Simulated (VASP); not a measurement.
# CuI (F-43m) in VASP: a series of runs

Aim: see how the results for CuI move with the level of theory and the settings. Levels: r2SCAN, r2SCAN+D3(BJ). Tasks: single point.

All numbers are computed with VASP 6.6.1; they aren't measurements. Logs are shortened: lines on timing, memory, paths and dates and some standing lists are left out, and cuts for length are marked.

## Step 1: The cell of the first run

It takes space group F-43m (No. 216, cubic). Conventional cell: a = 6.063 Å, b = 6.063 Å, c = 6.063 Å, α = 90.00°, β = 90.00°, γ = 90.00°. Cu (site symmetry -43m) has 4 I at 2.63 Å within 3.5 Å. Within 3.5 Å of I (site symmetry -43m) lie 4 Cu at 2.63 Å.

## Step 2: Single point, r2SCAN

Input file POSCAR:

```
CuI
1.0
    0.0000000000      3.0314995827      3.0314995827
    3.0314995827      0.0000000000      3.0314995827
    3.0314995827      3.0314995827      0.0000000000
Cu I
1 1
Direct
    0.7500000000      0.7500000000      0.7500000000
    0.0000000000      0.0000000000      0.0000000000
```

Input file INCAR.step1:

```
PREC     = Accurate       # precision mode
ENCUT    = 660            # plane-wave cutoff, eV
ISMEAR   = 0              # smearing method
SIGMA    = 0.05           # smearing width, eV
LREAL    = F              # projectors in reciprocal space
LASPH    = T              # aspherical terms in the spheres
NELM     = 120            # most SCF steps
NBANDS   = 16             # bands
GGA      = PE             # functional
ALGO     = Normal         # electronic algorithm
EDIFF    = 1E-5           # SCF threshold, eV
LWAVE    = T              # write WAVECAR
LCHARG   = F              # write CHGCAR
GGA_COMPAT= F
```

Input file INCAR.step2:

```
PREC     = Accurate       # precision mode
ENCUT    = 660            # plane-wave cutoff, eV
EDIFF    = 1E-6           # SCF threshold, eV
ISMEAR   = 0              # smearing method
SIGMA    = 0.05           # smearing width, eV
LREAL    = F              # projectors in reciprocal space
LASPH    = T              # aspherical terms in the spheres
NELM     = 120            # most SCF steps
ALGO     = Normal         # electronic algorithm
ISIF     = 2              # what is computed and relaxed
LWAVE    = F              # write WAVECAR
LCHARG   = F              # write CHGCAR
METAGGA  = R2SCAN         # meta-GGA
LMIXTAU  = T            
NBANDS   = 16             # bands
ISTART   = 1            
GGA_COMPAT= F
```

Input file KPOINTS:

```
regular mesh
0
Gamma
  10 10 10
```

Potentials or basis: VASP PAW PBE potentials, release 64 (Cu, I).

The run is started by

```bash
> cat potpaw_PBE.64/Cu/POTCAR potpaw_PBE.64/I/POTCAR > POTCAR
> cp INCAR.step1 INCAR
> mpirun -np 1 vasp_std > vasp.out
> cp INCAR.step2 INCAR
> mpirun -np 1 vasp_std > vasp.out
```

OUTCAR:

```text
PREC = Accurate
   ENCUT = 660
   EDIFF = 1E-6
   ISMEAR = 0
   LREAL = F
   LASPH = T
   NELM = 120
   ISIF = 2
   METAGGA = R2SCAN
   ISTART = 1

 ion  position               nearest neighbor table
   1  0.750  0.750  0.750-   2 2.63   2 2.63   2 2.63   2 2.63
   2  0.000  0.000  0.000-   1 2.63   1 2.63   1 2.63   1 2.63

  LATTYP: Found a face centered cubic cell.
 ALAT       =     6.0629991654

  Lattice vectors:

 A1 = (   0.0000000000,   3.0314995827,   3.0314995827)
 A2 = (   3.0314995827,   0.0000000000,   3.0314995827)
 A3 = (   3.0314995827,   3.0314995827,   0.0000000000)

Analysis of symmetry for initial positions (statically):
=====================================================================
 Subroutine PRICEL returns:
 Original cell was already a primitive cell.

 Routine SETGRP: Setting up the symmetry group for a
 face centered cubic supercell.

 Subroutine GETGRP returns: Found 24 space group operations
 (whereof 24 operations were pure point group operations)
 out of a pool of 48 trial point group operations.

The static configuration has the point symmetry T_d .

Analysis of symmetry for dynamics (positions and initial velocities):
=====================================================================
 Subroutine PRICEL returns:
 Original cell was already a primitive cell.

 Routine SETGRP: Setting up the symmetry group for a
 face centered cubic supercell.

 Subroutine GETGRP returns: Found 24 space group operations
 (whereof 24 operations were pure point group operations)
 out of a pool of 48 trial point group operations.

The dynamic configuration has the point symmetry T_d .

 Subroutine INISYM returns: Found 24 space group operations
 (whereof 24 operations are pure point group operations),
 and found     1 'primitive' translations

----------------------------------------------------------------------------------------

                                     Primitive cell

  volume of cell :      55.7189

  direct lattice vectors                    reciprocal lattice vectors
     0.000000000  3.031499583  3.031499583    -0.164934873  0.164934873  0.164934873
     3.031499583  0.000000000  3.031499583     0.164934873 -0.164934873  0.164934873
     3.031499583  3.031499583  0.000000000     0.164934873  0.164934873 -0.164934873

  length of vectors
     4.287187824  4.287187824  4.287187824     0.285675581  0.285675581  0.285675581

  position of ions in fractional coordinates (direct lattice)
     0.750000000  0.750000000  0.750000000
     0.000000000  0.000000000  0.000000000

  ion indices of the primitive-cell ions
   primitive index   ion index
                 1           1
                 2           2

----------------------------------------------------------------------------------------

 KPOINTS: regular mesh

Automatic generation of k-mesh.
 Grid dimensions read from file:
 generate k-points for:   10   10   10

 Generating k-lattice:

  Cartesian coordinates                     Fractional coordinates (reciprocal lattice)
    -0.016493487  0.016493487  0.016493487     0.100000000  0.000000000  0.000000000
     0.016493487 -0.016493487  0.016493487     0.000000000  0.100000000  0.000000000
     0.016493487  0.016493487 -0.016493487     0.000000000  0.000000000  0.100000000

  Length of vectors
     0.028567558  0.028567558  0.028567558

  Shift w.r.t. Gamma in fractional coordinates (k-lattice)
     0.000000000  0.000000000  0.000000000

 Subroutine IBZKPT returns following result:
 ===========================================

 Found     47 irreducible k-points:

 Following reciprocal coordinates:
            Coordinates               Weight
  0.000000  0.000000  0.000000      1.000000
  0.100000  0.000000  0.000000      8.000000
  0.200000  0.000000  0.000000      8.000000
  0.300000  0.000000  0.000000      8.000000
  0.400000  0.000000  0.000000      8.000000
  0.500000  0.000000  0.000000      4.000000
[... 16 lines left out ...]
  0.300000  0.300000  0.000000      6.000000
  0.400000  0.300000  0.000000     24.000000
 [... further k-points ...]
   k-points           NKPTS =     47   k-points in BZ     NKDIM =     47   number of bands    NBANDS=     16
   number of dos      NEDOS =    301   number of ions     NIONS =      2
   total plane-waves  NPLWV =  46656
   dimension x,y,z NGX =    36 NGY =   36 NGZ =   36
   dimension x,y,z NGXF=    72 NGYF=   72 NGZF=   72
   ions per type =               1   1
   NGX,Y,Z   is equivalent  to a cutoff of  13.96, 13.96, 13.96 a.u.
   NGXF,Y,Z  is equivalent  to a cutoff of  27.92, 27.92, 27.92 a.u.
 SYSTEM =  unknown system
   PREC   = accura    normal or accurate (medium, high low for compatibility)
   ISTART =      1    job   : 0-new  1-cont  2-samecut
   ICHARG =      0    charge: 1-file 2-atom 10-const
   ISPIN  =      1    spin polarized calculation?
   LNONCOLLINEAR =      F non collinear calculations
   LSORBIT =      F    spin-orbit coupling
   LASPH  =      T    aspherical Exc in radial PAW
   ENCUT  =  660.0 eV  48.51 Ry    6.96 a.u.   8.98  8.98  8.98*2*pi/ulx,y,z
   NELM   =    120;   NELMIN=  2; NELMDL=  0     # of ELM steps
   EDIFF  = 0.1E-05   stopping-criterion for ELM
   LREAL  =      F    real-space projection
   EDIFFG = 0.1E-04   stopping-criterion for IOM
   NSW    =      0    number of steps for IOM
   IBRION =     -1    ionic relax: 0-MD 1-quasi-New 2-CG
   NFREE  =      0    steps in history (QN), initial steepest desc. (CG)
   ISIF   =      2    stress and relaxation
   ISYM   =      2    0-nonsym 1-usesym 2-fastsym
   POTIM  = 0.5000    time-step for ionic-motion
   TEBEG  =    0.0;   TEEND  =   0.0 temperature during run
   PSTRESS=    0.0 pullay stress
   NELECT =      18.0000    total number of electrons
   NUPDOWN=      -1.0000    fix difference up-down
   EMIN   =  10.00;   EMAX   =-10.00  energy-range for DOS
   EFERMI =   0.00;   METHOD = LEGACY
   ISMEAR =     0;   SIGMA  =   0.05  broadening in eV -4-tet -1-fermi 0-gaus
   EFERMI_NEDOS =   21; number of points for ismear=-14 and -15
   IALGO  =     38    algorithm
   IMIX   =      4    mixing-type and parameters
     AMIX     =   0.40;   BMIX     =  1.00
     AMIX_MAG =   1.60;   BMIX_MAG =  1.00
  volume/ion in A,a.u.               =      27.86       188.00
  Fermi-wavevector in a.u.,A,eV,Ry     =   1.123306  2.122741 17.168060  1.261817
  Thomas-Fermi vector in A             =   2.259972
   LORBIT       =      0    0 simple, 1 ext, 2 COOP (PROOUT), +10 PAW based schemes
   METAGGA = R2SCAN    functional components
   LHFCALC =     F    Hartree Fock is set to
   AEXX    =    0.0000 exact exchange contribution
   IVDW    =     0    specifies the selected vdW correction
   LEPSILON=     F    determine dielectric tensor
   LRPA    =     F    only Hartree local field effects (RPA)
 non-spin polarized calculation
 Gauss-broadening in eV      SIGMA  =   0.05
  energy-cutoff  :      660.00
  volume of cell :       55.72
 maximum number of plane-waves:      2166
   NGX = 17   NGY = 17   NGZ = 17

 number of electron      18.0000006 magnetization

 Free energy of the ion-electron system (eV)
  ---------------------------------------------------
  ext. energy  EPLUGINS =         0.00000000
  ---------------------------------------------------
  free energy    TOTEN  =       -35.79514926 eV

  energy without entropy =      -35.79514926  energy(sigma->0) =      -35.79514926

 E-fermi :   4.5390     XC(G=0):  -9.4497

 val. band max:        4.2581029196   @ k =   0.0000   0.0000   0.0000
 cond. band min:       5.8730301845   @ k =   0.0000   0.0000   0.0000
 fundamental gap:      1.6149272648
 Fermi energy:         4.5390454178

 k-point     1 :       0.0000    0.0000    0.0000
  band No.  band energies     occupation
      1     -10.2657      2.00000
      2       0.4586      2.00000
      3       0.4586      2.00000
      4       0.4586      2.00000
      5       2.4248      2.00000
      6       2.4248      2.00000
[... 8 lines left out ...]
     15      14.2533      0.00000
     16      14.2533      0.00000

 k-point     2 :       0.1000    0.0000    0.0000
  band No.  band energies     occupation
      1     -10.2164      2.00000
      2       0.2642      2.00000
      3       0.4618      2.00000
      4       0.4618      2.00000
      5       2.4204      2.00000
      6       2.4204      2.00000
[... 8 lines left out ...]
     15      13.7301      0.00000
     16      13.7301      0.00000

 k-point     3 :       0.2000    0.0000    0.0000
  band No.  band energies     occupation
      1     -10.0822      2.00000
      2      -0.2441      2.00000
      3       0.4688      2.00000
      4       0.4688      2.00000
      5       2.4145      2.00000
      6       2.4145      2.00000
[... 8 lines left out ...]
     15      13.3227      0.00000
     16      13.8110      0.00000

 k-point     4 :       0.3000    0.0000    0.0000
  band No.  band energies     occupation
      1      -9.9042      2.00000
      2      -0.8613      2.00000
      3       0.4744      2.00000
      4       0.4744      2.00000
      5       2.4206      2.00000
      6       2.4206      2.00000
[... 8 lines left out ...]
     15      13.6432      0.00000
     16      13.6432      0.00000
[... 324 lines left out ...]
 k-point    22 :      -0.2000    0.2000    0.0000
  band No.  band energies     occupation
      1      -9.8430      2.00000
      2      -0.7668      2.00000
      3       0.1314      2.00000
      4       0.5037      2.00000
      5       2.3760      2.00000
      6       2.4511      2.00000
[... 8 lines left out ...]
     15      15.0171      0.00000
     16      15.8929      0.00000

 k-point    23 :       0.3000    0.3000    0.0000
  band No.  band energies     occupation
      1      -9.7823      2.00000
      2      -0.8896      2.00000
      3       0.3670      2.00000
      4       0.3670      2.00000
      5       2.3066      2.00000
      6       2.4843      2.00000
[... 8 lines left out ...]
     15      15.1422      0.00000
     16      17.4599      0.00000

 k-point    24 :       0.4000    0.3000    0.0000
  band No.  band energies     occupation
      1      -9.6585      2.00000
      2      -1.1385      2.00000
      3       0.2557      2.00000
      4       0.3581      2.00000
      5       2.3157      2.00000
      6       2.4919      2.00000
[... 8 lines left out ...]
     15      15.6618      0.00000
     16      17.4670      0.00000

 [... further k-points ...]

------------------------ aborting loop because EDIFF is reached ----------------------------------------

  FORCE on cell =-STRESS in cart. coord.  units (eV):
  Direction    XX          YY          ZZ          XY          YZ          ZX
  --------------------------------------------------------------------------------------
  -------------------------------------------------------------------------------------
  Total       -0.3113006     -0.3113006     -0.3113006      0.0000000      0.0000000     -0.0000000
  in kB       -8.9513402     -8.9513402     -8.9513402      0.0000000      0.0000000     -0.0000000
  external PRESSURE =      -8.9513402 kB  Pullay stress =       0.0000000 kB

 VOLUME and BASIS-vectors are now :
 -----------------------------------------------------------------------------
  energy-cutoff  :      660.00
  volume of cell :       55.72
      direct lattice vectors                 reciprocal lattice vectors
     0.000000000  3.031499583  3.031499583    -0.164934873  0.164934873  0.164934873
     3.031499583  0.000000000  3.031499583     0.164934873 -0.164934873  0.164934873
     3.031499583  3.031499583  0.000000000     0.164934873  0.164934873 -0.164934873

 POSITION                                       TOTAL-FORCE (eV/Angst)
 -----------------------------------------------------------------------------------
      4.54725      4.54725      4.54725        -0.000000     -0.000000     -0.000000
      0.00000      0.00000      0.00000         0.000000      0.000000      0.000000
 -----------------------------------------------------------------------------------
    total drift:                                0.000000      0.000000      0.000000

  FREE ENERGIE OF THE ION-ELECTRON SYSTEM (eV)
  ---------------------------------------------------
  free  energy   TOTEN  =       -35.7951492621 eV

  energy  without entropy=      -35.7951492621  energy(sigma->0) =      -35.79514926
```

Wall time 5.6 min (1 thread of Intel Xeon 8259CL, shared host); peak memory 0.25 GiB.

What came out:

| Quantity | Value |
| --- | --- |
| Free energy | -35.7951 eV |
| Pressure | -0.9 GPa |
| Band gap on the k mesh | 1.61 eV |

Caveat: the PAW data sets were made with another functional, which shifts forces and pressure a little; spin-orbit coupling is left out, which moves the levels of the heavy elements.

## Step 3: Single point, r2SCAN+D3(BJ)

POSCAR is that of step 2.

Input file INCAR.step1:

```
SYSTEM = CuI
PREC     = Accurate       ! precision mode
ENCUT    = 660            ! plane-wave cutoff, eV
ISMEAR   = 0              ! smearing method
SIGMA    = 0.05           ! smearing width, eV
LREAL    = .False.        ! projectors in reciprocal space
LASPH    = .True.         ! aspherical terms in the spheres
NELM     = 120            ! most SCF steps
NBANDS   = 16             ! bands
GGA      = PE             ! functional
ALGO     = Normal         ! electronic algorithm
EDIFF    = 1E-5           ! SCF threshold, eV
LWAVE    = .True.         ! write WAVECAR
LCHARG   = .False.        ! write CHGCAR
GGA_COMPAT= .False.
```

Input file INCAR.step2:

```
SYSTEM = CuI
PREC     = Accurate       ! precision mode
ENCUT    = 660            ! plane-wave cutoff, eV
EDIFF    = 1E-6           ! SCF threshold, eV
ISMEAR   = 0              ! smearing method
SIGMA    = 0.05           ! smearing width, eV
LREAL    = .False.        ! projectors in reciprocal space
LASPH    = .True.         ! aspherical terms in the spheres
NELM     = 120            ! most SCF steps
ALGO     = Normal         ! electronic algorithm
ISIF     = 2              ! what is computed and relaxed
LWAVE    = .False.        ! write WAVECAR
LCHARG   = .False.        ! write CHGCAR
METAGGA  = R2SCAN         ! meta-GGA
LMIXTAU  = .True.       
IVDW     = 12             ! dispersion correction
VDW_S6   = 1.0          
VDW_S8   = 0.78981345   
VDW_A1   = 0.49484001   
VDW_A2   = 5.73083694   
NBANDS   = 16             ! bands
ISTART   = 1            
GGA_COMPAT= .False.
```

Input file KPOINTS:

```
regular mesh
0
Gamma
  10 10 10
  0 0 0
```

Potentials or basis: VASP PAW PBE potentials, release 64 (Cu, I).

The run is started by

```bash
> cat potpaw_PBE.64/Cu/POTCAR potpaw_PBE.64/I/POTCAR > POTCAR
> cp INCAR.step1 INCAR
> mpirun -np 1 vasp_std > vasp.out
> cp INCAR.step2 INCAR
> mpirun -np 1 vasp_std > vasp.out
```

Wall time 6 min (1 thread of Intel Xeon 8259CL, shared host); peak memory 0.26 GiB.

It converged, with:

```
Free energy                : -36.1229 eV
Pressure                   : -1.8 GPa
Band gap on the k mesh     : 1.61 eV
Dispersion energy per atom : -0.164 eV
```

Levels at points of the mesh, in eV from the valence-band top:
| k point | band 6 | band 7 | band 8 | band 9 | band 10 | band 11 | band 12 | band 13 |
| --- | --- | --- | --- | --- | --- | --- | --- | --- |
| (0.00, 0.00, 0.00) | -1.83 | 0.00 | 0.00 | 0.00 | 1.61 | 5.24 | 5.24 | 5.24 |
| (0.50, 0.00, 0.00) | -1.81 | -1.77 | -0.71 | -0.71 | 2.55 | 5.75 | 5.75 | 7.72 |
| (0.50, 0.50, 0.00) | -1.76 | -1.74 | -1.50 | -1.50 | 2.94 | 3.18 | 9.79 | 10.41 |

Caveat: the PAW data sets were made with another functional, which shifts forces and pressure a little; spin-orbit coupling is left out, which moves the levels of the heavy elements.
